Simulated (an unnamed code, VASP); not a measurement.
**One calculation of Re, two programs**

```xyz
1
Lattice="0.0000 1.9566 1.9566 1.9566 0.0000 1.9566 1.9566 1.9566 0.0000" Properties=species:S:1:pos:R:3 pbc="T T T"
Re    1.9566    1.9566    1.9566
```

Alike in both runs: functional PBE; k mesh 8 × 8 × 8; occupations gaussian, width 0.1 eV; no spin polarisation.

The unnamed code relaxed the structure, and its values are those at the end. VASP's run is a single point on that final structure, the one shown.

|  | VASP | unnamed code |
| --- | --- | --- |
| version | VASP 6.6.1 | unnamed code |
| potentials or method | VASP PAW PBE potentials, release 64 (Re) | scalar-relativistic, plane waves, PAW |
| plane-wave cutoff (eV) | 600 | 420 |
| valence electrons in the cell | 7 | 15 |

|  | VASP | unnamed code | unnamed code less VASP |
| --- | --- | --- | --- |
| gap on the k mesh at the Fermi level (eV) | none | none | - |
| pressure (GPa) | -0.4 | 0.0 | +0.37 |

A gap of «none» marks a metal or a gap that the smearing closes. VASP's potentials hold 7 valence electrons a cell and the unnamed code's 15, so a difference there can come from the potentials and not from the codes.

Spin-orbit coupling is off throughout.
